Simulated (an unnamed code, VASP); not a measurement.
**C: VASP beside the unnamed code**

INCAR

```
  PREC = Accurate
  ENCUT = 520
  EDIFF = 1E-7
  ISMEAR = 0
  SIGMA = 0.15
  LREAL = False
  LASPH = True
  NELM = 60
  ALGO = Normal
  ISIF = 2
  LWAVE = False
  LCHARG = False
  GGA = PS
  NBANDS = 16
```

File KPOINTS:

```
regular mesh
0
Gamma
  18 18 6
```

POSCAR

```
C
1.0
    1.3155378420     -1.9800490057      0.0000000000
    1.3155378420      1.9800490057      0.0000000000
    0.0000000000      0.0000000000      7.3778182888
C
4
Direct
    0.0833216498      0.9166783502      0.7498439858
    0.5833216498      0.4166783502      0.2501560142
    0.9166783502      0.0833216498      0.2501560142
    0.4166783502      0.5833216498      0.7498439858
```

Input for the unnamed code:

```yaml
crystal:
  lattice:
    - [1.315537842, -1.9800490057, 0.0]
    - [1.315537842, 1.9800490057, 0.0]
    - [0.0, 0.0, 7.3778182888]
  atoms:
    - { symbol: C, position: [0.0833216498, 0.9166783502, 0.7498439858] }
    - { symbol: C, position: [0.5833216498, 0.4166783502, 0.2501560142] }
    - { symbol: C, position: [0.9166783502, 0.0833216498, 0.2501560142] }
    - { symbol: C, position: [0.4166783502, 0.5833216498, 0.7498439858] }
basis:
  ecutwfc: 520.0
kpoints:
  mp_grid: { grid: [18, 18, 6] }
hamiltonian:
  xc: pbesol
  pseudopotentials: { kind: paw, paw: { folder: soft_1 } }
scf:
  occupations: { method: gaussian, width: 0.15 }
output:
  forces: true
  stress: true
  eigenvalues: true
```

Change from the starting cell: normal strain along x +0.0700, normal strain along y -0.0700.

Alike in both runs: task single point; functional PBEsol; k mesh 18 × 18 × 6; occupations gaussian, width 0.15 eV; no spin polarisation.

|  | VASP | unnamed code |
| --- | --- | --- |
| version | VASP 6.6.1 | unnamed code |
| potentials or method | VASP PAW PBE potentials, release 64 (C) | scalar-relativistic, plane waves, PAW |
| plane-wave cutoff (eV) | 520 | 520 |
| valence electrons in the cell | 16 | 16 |

|  | VASP | unnamed code | unnamed code less VASP |
| --- | --- | --- | --- |
| gap on the k mesh at the Fermi level (eV) | none | none | - |
| pressure (GPa) | 7.5 | 6.9 | -0.66 |
| traceless stress, the component that is largest in VASP (GPa) | 63.75 | 63.18 | -0.566 |
| rms of the force components (eV/Å) | 1.487 | 1.467 | -0.0203 |

VASP's potentials were made for PBE, not for PBEsol, and the unnamed code warns of the same on its side. Atom by atom the forces differ by 0.020 eV/Å (rms over components). A gap of «none» marks a metal or a gap that the smearing closes.

Cost of the runs:

- unnamed code: 13 s of wall time on 2 threads of an Arm Neoverse N1, started by `dft run input.yaml --threads 2 --pin off --max-ram 4096MiB --backend cpu --events-out ev --progress --plain --runs-dir out`.

Each time is that of a single run on a shared host, so it is rough. A time includes anything else that the run computed. The unnamed code was a development build.
